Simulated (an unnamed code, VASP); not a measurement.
# MoSe in VASP and in the unnamed code

File INCAR:

```
PREC = Accurate
ENCUT = 500
EDIFF = 1E-7
ISMEAR = -1
SIGMA = 0.05
LREAL = False
LASPH = True
NELM = 300
ALGO = All
ISIF = 3
LWAVE = False
LCHARG = False
GGA = PS
IVDW = 13
IBRION = 2
NSW = 60
EDIFFG = -0.01
GGA_COMPAT = False
NELMIN = 4
ISEARCH = 1
KPAR = 4
```

File KPOINTS:

```
regular mesh
0
Gamma
  9 9 6
```

The input POSCAR:

```
MoSe
1.0
    3.4706685900      0.0000000000      0.0000000000
   -1.7353343000      3.0056871700      0.0000000000
    0.0000000000      0.0000000000      4.3727953400
Mo Se
1 1
Direct
    0.6666666700      0.3333333300      0.0254445500
    0.3333333300      0.6666666700      0.1184304700
```

Contents of input.yaml:

```yaml
crystal:
  lattice:
    - [3.47066859, 0.0, 0.0]
    - [-1.7353343, 3.00568717, 0.0]
    - [0.0, 0.0, 4.37279534]
  atoms:
    - { symbol: Mo, position: [0.66666667, 0.33333333, 0.02544455] }
    - { symbol: Se, position: [0.33333333, 0.66666667, 0.11843047] }
hamiltonian:
  xc: pbesol
  pseudopotentials: { kind: paw }
  dispersion: d4
kpoints:
  mp_grid: { grid: [9, 9, 6] }
scf:
  occupations: { method: fermi_dirac, width: 0.05 }
output:
  forces: true
  stress: true
  eigenvalues: true
  write_density: true
  write_potential: true
  elf: true
  volumetric_format: npy
relax:
  f_tol: 0.01
  max_steps: 40
  cell: { stress_tol: 0.05 }
```

Alike in both runs: task relaxation of cell and atoms; functional PBEsol; dispersion D4; k mesh 9 × 9 × 6; occupations fermi-dirac, width 0.05 eV; no spin polarisation.

|  | VASP | unnamed code |
| --- | --- | --- |
| version | VASP 6.6.1 | unnamed code |
| potentials or method | VASP PAW PBE potentials, release 64 (Mo_sv, Se) | unnamed-code PAW |
| plane-wave cutoff (eV) | 500 | 420 |
| valence electrons in the cell | 20 | 30 |

The unnamed code gave:

| Item | Value |
| --- | --- |
| gap on the k mesh at the Fermi level, each at its own relaxed structure (eV) | none |
| relaxed volume (Å³/atom) | 15.69 |
| relaxed length of the cell vector where the two differ most in proportion (Å) | 3.636 |

Question: Which values does VASP return?

Answer: gap on the k mesh at the Fermi level, each at its own relaxed structure (eV): none; relaxed volume (Å³/atom): 15.73; relaxed length of the cell vector where the two differ most in proportion (Å): 3.641.

VASP's potentials were made for PBE, not for PBEsol. A gap of «none» marks a metal or a gap that the smearing closes. VASP's potentials hold 20 valence electrons a cell and the unnamed code's 30, so a difference there can come from the potentials and not from the codes.

Noted on VASP's run: the volume moved by over 15 %. Noted on the unnamed code's run: the volume moved by over 15 %; the plane-wave basis is chosen anew once the cell has moved, so the energies of steps on either side of that aren't comparable.

Run times:

|  | VASP | unnamed code |
| --- | --- | --- |
| wall time | not given | 116 s |
| run on | 4 cores (one MPI rank each) | 2 threads |
| processor | AMD EPYC 7R43 (Zen 3) | Intel Xeon at 2.5 GHz (Skylake/Cascade Lake) |
| launch command | `mpirun -np 4 vasp_std > vasp.out` | `dft run input.yaml --threads 2 --pin off --max-ram 5632MiB --backend cpu --events-out ev --progress --plain --runs-dir out` |

Each time is that of a single run on a shared host, so it is rough. The unnamed code's time covers its whole relaxation, of 20 steps. The unnamed code was a development build. These times show the scale of the cost.
